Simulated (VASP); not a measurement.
# I (Im-3m) in VASP: relaxation of cell and atoms with PBE

Aim: the relaxation of cell and atoms of I with PBE.

Program: VASP 6.6.1. These are calculated values, not measurements. Logs are shortened: lines on timing, memory, paths and dates and some standing lists are left out, and cuts for length are marked.

### 1 The cell of the first run

The structure is cubic, space group Im-3m (No. 229). The conventional cell has a = 3.120 Å, b = 3.120 Å, c = 3.120 Å, α = 90.00°, β = 90.00°, γ = 90.00°. I (site symmetry m-3m) has 14 I at 2.70 to 3.12 Å within 3.6 Å.

### 2 Relaxation of cell and atoms, PBE, target pressure 170 GPa, at which the enthalpy is minimised

File INCAR:

```
ALGO = Normal ; EDIFF = 1E-7
EDIFFG = -0.005 ; ENCUT = 500
GGA = PE ; GGA_COMPAT = False
IBRION = 2 ; ISIF = 3
ISMEAR = -1 ; LASPH = True
LCHARG = False ; LREAL = False
LWAVE = False ; NELM = 120
NELMIN = 4 ; NSW = 32
PREC = Accurate ; PSTRESS = 1700.0
SIGMA = 0.1
```

File KPOINTS:

```
k-points
0
Gamma
  18 18 18
```

File POSCAR:

```
I
1.0
   -1.5597940749      1.5597940749      1.5597940749
    1.5597940749     -1.5597940749      1.5597940749
    1.5597940749      1.5597940749     -1.5597940749
I
1
Direct
    0.0000000000      0.0000000000      0.0000000000
```

Potentials or basis: VASP PAW PBE potentials, release 64 (I).

Command:

```sh
> cat potpaw_PBE.64/I/POTCAR > POTCAR
> mpirun -np 1 vasp_std > vasp.out
```

OUTCAR:

```text
EDIFF = 1E-7
   EDIFFG = -0.005
   ENCUT = 500
   GGA = PE
   IBRION = 2
   ISIF = 3
   ISMEAR = -1
   LASPH = True
   LREAL = False
   NELM = 120
   NELMIN = 4
   NSW = 32
   PREC = Accurate
   PSTRESS = 1700.0

 ion  position               nearest neighbor table
   1  0.000  0.000  0.000-

  LATTYP: Found a body centered cubic cell.
 ALAT       =     3.1195881498

  Lattice vectors:

 A1 = (  -1.5597940749,   1.5597940749,   1.5597940749)
 A2 = (   1.5597940749,  -1.5597940749,   1.5597940749)
 A3 = (   1.5597940749,   1.5597940749,  -1.5597940749)

Analysis of symmetry for initial positions (statically):
=====================================================================
 Subroutine PRICEL returns:
 Original cell was already a primitive cell.

 Routine SETGRP: Setting up the symmetry group for a
 body centered cubic supercell.

 Subroutine GETGRP returns: Found 48 space group operations
 (whereof 48 operations were pure point group operations)
 out of a pool of 48 trial point group operations.

The static configuration has the point symmetry O_h .

Analysis of symmetry for dynamics (positions and initial velocities):
=====================================================================
 Subroutine PRICEL returns:
 Original cell was already a primitive cell.

 Routine SETGRP: Setting up the symmetry group for a
 body centered cubic supercell.

 Subroutine GETGRP returns: Found 48 space group operations
 (whereof 48 operations were pure point group operations)
 out of a pool of 48 trial point group operations.

The dynamic configuration has the point symmetry O_h .

 Subroutine INISYM returns: Found 48 space group operations
 (whereof 48 operations are pure point group operations),
 and found     1 'primitive' translations

----------------------------------------------------------------------------------------

                                     Primitive cell

  volume of cell :      15.1797

  direct lattice vectors                    reciprocal lattice vectors
    -1.559794075  1.559794075  1.559794075     0.000000000  0.320555135  0.320555135
     1.559794075 -1.559794075  1.559794075     0.320555135  0.000000000  0.320555135
     1.559794075  1.559794075 -1.559794075     0.320555135  0.320555135  0.000000000

  length of vectors
     2.701642587  2.701642587  2.701642587     0.453333419  0.453333419  0.453333419

  position of ions in fractional coordinates (direct lattice)
     0.000000000  0.000000000  0.000000000

  ion indices of the primitive-cell ions
   primitive index   ion index
                 1           1

----------------------------------------------------------------------------------------

 KPOINTS: k-points

Automatic generation of k-mesh.
 Grid dimensions read from file:
 generate k-points for:   18   18   18

 Generating k-lattice:

  Cartesian coordinates                     Fractional coordinates (reciprocal lattice)
     0.000000000  0.017808619  0.017808619     0.055555556  0.000000000  0.000000000
     0.017808619  0.000000000  0.017808619     0.000000000  0.055555556  0.000000000
     0.017808619  0.017808619  0.000000000     0.000000000  0.000000000  0.055555556

  Length of vectors
     0.025185190  0.025185190  0.025185190

  Shift w.r.t. Gamma in fractional coordinates (k-lattice)
     0.000000000  0.000000000  0.000000000

 Subroutine IBZKPT returns following result:
 ===========================================

 Found    195 irreducible k-points:

 Following reciprocal coordinates:
            Coordinates               Weight
  0.000000  0.000000  0.000000      1.000000
  0.055556  0.000000  0.000000     12.000000
  0.111111  0.000000  0.000000     12.000000
  0.166667  0.000000  0.000000     12.000000
  0.222222  0.000000  0.000000     12.000000
  0.277778  0.000000  0.000000     12.000000
[... 16 lines left out ...]
  0.333333  0.111111  0.000000     48.000000
  0.388889  0.111111  0.000000     48.000000
 [... further k-points ...]
   k-points           NKPTS =    195   k-points in BZ     NKDIM =    195   number of bands    NBANDS=      7
   number of dos      NEDOS =    301   number of ions     NIONS =      1
   total plane-waves  NPLWV =   8000
   dimension x,y,z NGX =    20 NGY =   20 NGZ =   20
   dimension x,y,z NGXF=    40 NGYF=   40 NGZF=   40
   ions per type =               1
   NGX,Y,Z   is equivalent  to a cutoff of  12.31, 12.31, 12.31 a.u.
   NGXF,Y,Z  is equivalent  to a cutoff of  24.61, 24.61, 24.61 a.u.
 SYSTEM =  unknown system
   PREC   = accura    normal or accurate (medium, high low for compatibility)
   ISTART =      0    job   : 0-new  1-cont  2-samecut
   ICHARG =      2    charge: 1-file 2-atom 10-const
   ISPIN  =      1    spin polarized calculation?
   LNONCOLLINEAR =      F non collinear calculations
   LSORBIT =      F    spin-orbit coupling
   LASPH  =      T    aspherical Exc in radial PAW
   ENCUT  =  500.0 eV  36.75 Ry    6.06 a.u.   4.93  4.93  4.93*2*pi/ulx,y,z
   NELM   =    120;   NELMIN=  4; NELMDL= -5     # of ELM steps
   EDIFF  = 0.1E-06   stopping-criterion for ELM
   LREAL  =      F    real-space projection
   EDIFFG = -.5E-02   stopping-criterion for IOM
   NSW    =     32    number of steps for IOM
   IBRION =      2    ionic relax: 0-MD 1-quasi-New 2-CG
   NFREE  =      1    steps in history (QN), initial steepest desc. (CG)
   ISIF   =      3    stress and relaxation
   ISYM   =      2    0-nonsym 1-usesym 2-fastsym
   POTIM  = 0.5000    time-step for ionic-motion
   TEBEG  =    0.0;   TEEND  =   0.0 temperature during run
   PSTRESS= 1700.0 pullay stress
   NELECT =       7.0000    total number of electrons
   NUPDOWN=      -1.0000    fix difference up-down
   EMIN   =  10.00;   EMAX   =-10.00  energy-range for DOS
   EFERMI =   0.00;   METHOD = LEGACY
   ISMEAR =    -1;   SIGMA  =   0.10  broadening in eV -4-tet -1-fermi 0-gaus
   EFERMI_NEDOS =   21; number of points for ismear=-14 and -15
   IALGO  =     38    algorithm
   IMIX   =      4    mixing-type and parameters
     AMIX     =   0.40;   BMIX     =  1.00
     AMIX_MAG =   1.60;   BMIX_MAG =  1.00
  volume/ion in A,a.u.               =      15.18       102.44
  Fermi-wavevector in a.u.,A,eV,Ry     =   1.264795  2.390117 21.765338  1.599707
  Thomas-Fermi vector in A             =   2.398082
   LORBIT       =      0    0 simple, 1 ext, 2 COOP (PROOUT), +10 PAW based schemes
   GGA     = PE    functional components
   LHFCALC =     F    Hartree Fock is set to
   AEXX    =    0.0000 exact exchange contribution
   IVDW    =     0    specifies the selected vdW correction
   LEPSILON=     F    determine dielectric tensor
   LRPA    =     F    only Hartree local field effects (RPA)
 conjugate gradient relaxation of ions
 non-spin polarized calculation
  energy-cutoff  :      500.00
  volume of cell :       15.18
 maximum number of plane-waves:       397
   NGX =  9   NGY =  9   NGZ =  9

--------------------------------------- Ionic step        1  -------------------------------------------

 number of electron       7.0000000 magnetization

 Free energy of the ion-electron system (eV)
  ---------------------------------------------------
  ext. energy  EPLUGINS =         0.00000000
  ---------------------------------------------------
  free energy    TOTEN  =         3.83272241 eV

  energy without entropy =        3.84901348  energy(sigma->0) =        3.84086795

------------------------ aborting loop because EDIFF is reached ----------------------------------------

  FORCE on cell =-STRESS in cart. coord.  units (eV):
  Direction    XX          YY          ZZ          XY          YZ          ZX
  --------------------------------------------------------------------------------------
  -------------------------------------------------------------------------------------
  Total       16.0677829     16.0677829     16.0677829      0.0000000     -0.0000000      0.0000000
  in kB     1695.9175981   1695.9175981   1695.9175981      0.0000000     -0.0000000      0.0000000
  external PRESSURE =      -4.0824019 kB  Pullay stress =    1700.0000000 kB

 VOLUME and BASIS-vectors are now :
 -----------------------------------------------------------------------------
  energy-cutoff  :      500.00
  volume of cell :       15.18
      direct lattice vectors                 reciprocal lattice vectors
    -1.559794075  1.559794075  1.559794075     0.000000000  0.320555135  0.320555135
     1.559794075 -1.559794075  1.559794075     0.320555135  0.000000000  0.320555135
     1.559794075  1.559794075 -1.559794075     0.320555135  0.320555135  0.000000000
[... 44 lines left out ...]
  FREE ENERGIE OF THE ION-ELECTRON SYSTEM (eV)
  ---------------------------------------------------
  free  energy   TOTEN  =         3.9233423815 eV

  energy  without entropy=        3.9394404300  energy(sigma->0) =        3.93139141

  enthalpy is  TOTEN    =        19.9398104825 eV   P V=       16.0164681010

--------------------------------------- Ionic step        3  -------------------------------------------

 number of electron       7.0000000 magnetization

 Free energy of the ion-electron system (eV)
  ---------------------------------------------------
  ext. energy  EPLUGINS =         0.00000000
  ---------------------------------------------------
  free energy    TOTEN  =         3.84456406 eV

  energy without entropy =        3.86082885  energy(sigma->0) =        3.85269646

 E-fermi :  20.3981     XC(G=0): -13.2296

 val. band max:       20.3898705718   @ k =  -0.3333   0.3889   0.1111
 cond. band min:      20.4324345839   @ k =   0.3333   0.1111   0.0000
 fundamental gap:      0.0425640121
 Fermi energy:        20.3981228406

 k-point     1 :       0.0000    0.0000    0.0000
  band No.  band energies     occupation
      1      -2.7976      2.00000
      2      25.1143      0.00000
      3      25.1143      0.00000
      4      25.1143      0.00000
      5      30.3115      0.00000
      6      30.3115      0.00000
      7      30.3115      0.00000

 k-point     2 :       0.0556    0.0000    0.0000
  band No.  band energies     occupation
      1      -2.6972      2.00000
      2      24.2238      0.00000
      3      24.6456      0.00000
      4      24.9795      0.00000
      5      29.0993      0.00000
      6      29.2053      0.00000
      7      30.1121      0.00000
[... 201 lines left out ...]
 k-point    23 :       0.3333    0.1111    0.0000
  band No.  band energies     occupation
      1       2.3308      2.00000
      2      10.0899      2.00000
      3      16.9401      2.00000
      4      20.4324      0.83010
      5      26.1221      0.00000
      6      28.5164      0.00000
      7      31.6430      0.00000

 k-point    24 :       0.3889    0.1111    0.0000
  band No.  band energies     occupation
      1       3.6446      2.00000
      2       8.2191      2.00000
      3      16.5952      2.00000
      4      20.1657      1.82173
      5      25.9369      0.00000
      6      28.3936      0.00000
      7      32.7160      0.00000

 [... further k-points ...]

------------------------ aborting loop because EDIFF is reached ----------------------------------------

  FORCE on cell =-STRESS in cart. coord.  units (eV):
  Direction    XX          YY          ZZ          XY          YZ          ZX
  --------------------------------------------------------------------------------------
  -------------------------------------------------------------------------------------
  Total       16.0959838     16.0959838     16.0959838     -0.0000000      0.0000000     -0.0000000
  in kB     1700.1457179   1700.1457179   1700.1457179     -0.0000000      0.0000000     -0.0000000
  external PRESSURE =       0.1457179 kB  Pullay stress =    1700.0000000 kB

 VOLUME and BASIS-vectors are now :
 -----------------------------------------------------------------------------
  energy-cutoff  :      500.00
  volume of cell :       15.17
      direct lattice vectors                 reciprocal lattice vectors
    -1.559411228  1.559411228  1.559411228     0.000000000  0.320633834  0.320633834
     1.559411228 -1.559411228  1.559411228     0.320633834  0.000000000  0.320633834
     1.559411228  1.559411228 -1.559411228     0.320633834  0.320633834  0.000000000

 POSITION                                       TOTAL-FORCE (eV/Angst)
 -----------------------------------------------------------------------------------
     -0.00000      0.00000      0.00000         0.000000      0.000000     -0.000000
 -----------------------------------------------------------------------------------
    total drift:                                0.000000      0.000000     -0.000000

  FREE ENERGIE OF THE ION-ELECTRON SYSTEM (eV)
  ---------------------------------------------------
  free  energy   TOTEN  =         3.8445640642 eV

  energy  without entropy=        3.8608288513  energy(sigma->0) =        3.85269646

  enthalpy is  TOTEN    =        19.9391682553 eV   P V=       16.0946041911

 reached required accuracy - stopping structural energy minimisation
```

Wall time 58 s (1 thread of Intel Xeon 8481C, shared host); peak memory 0.14 GiB.

Results:

```yaml
Free_energy: 3.8446 eV
Relaxed_volume: 15.17 Å³/atom
Relaxed_cell: a = 2.701 Å, b = 2.701 Å, c = 2.701 Å, α = 109.47°, β = 109.47°, γ = 109.47°
Space_group_after_relaxing_to_0.1_Å: Im-3m (No. 229)
Energy_change_on_relaxing_the_run_minimises_the_enthalpy: +11.8 meV/atom
Ionic_steps: 3
Pressure_after_relaxing: 170.0 GPa
Band_gap_on_the_k_mesh: zero (an odd number of electrons rules out a gap without spin polarisation)
```

The path:
```
step  energy change (eV)  largest force (eV/Å)  pressure (GPa)  volume (Å³)
   1              0.0000                0.0000          169.59        15.18
   2              0.0906                0.0000          172.84        15.09
   3              0.0118                0.0000          170.01        15.17
```

Final structure:
```yaml
crystal:
  lattice:
    - [-1.55941, 1.55941, 1.55941]
    - [1.55941, -1.55941, 1.55941]
    - [1.55941, 1.55941, -1.55941]
  atoms:
    - { symbol: I, position: [0.00000, 0.00000, 0.00000] }
```

Caveat: the cell is relaxed towards a set pressure, so the run minimises the enthalpy, not the energy; spin-orbit coupling is left out, which moves the levels of the heavy elements; an odd number of electrons without spin polarisation forces a metal; a magnetic or distorted state may lie lower.

The gap in the log of VASP goes by the Fermi energy; the results here count the filled bands.